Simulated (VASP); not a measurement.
Here is a VASP 6.6.1 calculation.

INCAR

```
SYSTEM = BN
PREC = Accurate ; ENCUT = 600
EDIFF = 1E-6 ; ISMEAR = 0
SIGMA = 0.02 ; LREAL = .FALSE.
LASPH = .TRUE. ; NELM = 120
ALGO = Normal ; ISIF = 2
LWAVE = .FALSE. ; LCHARG = .FALSE.
GGA = PE ; NBANDS = 11
GGA_COMPAT = .FALSE.
```

The input KPOINTS:

```
Automatic mesh
0
G
  12 12 12
  0 0 0
```

POSCAR

```
BN
1.0
    0.0000000000      1.7564966565      1.7564966565
    1.7564966565      0.0000000000      1.7564966565
    1.7564966565      1.7564966565      0.0000000000
B N
1 1
Direct
    0.0000000000      0.0000000000      0.0000000000
    0.2500000000      0.2500000000      0.2500000000
```

Potentials or basis: VASP PAW PBE potentials, release 64 (B, N).

The run is started by

```bash
$ cat potpaw_PBE.64/B/POTCAR potpaw_PBE.64/N/POTCAR > POTCAR
$ mpirun -np 1 vasp_std > vasp.out
```

(1) Estimate the pressure.

(2) What does it give for the band gap on the k mesh?

## Answers

(1) 41.7 GPa.

(2) 4.55 eV (least direct gap 9.23 eV).

Caveat: the cell stands under pressure.

Cost: the PBE single point behind this (2 atoms in its input) took 11 s of wall time on one MPI rank of Intel Xeon 8481C. The host was shared with other jobs.
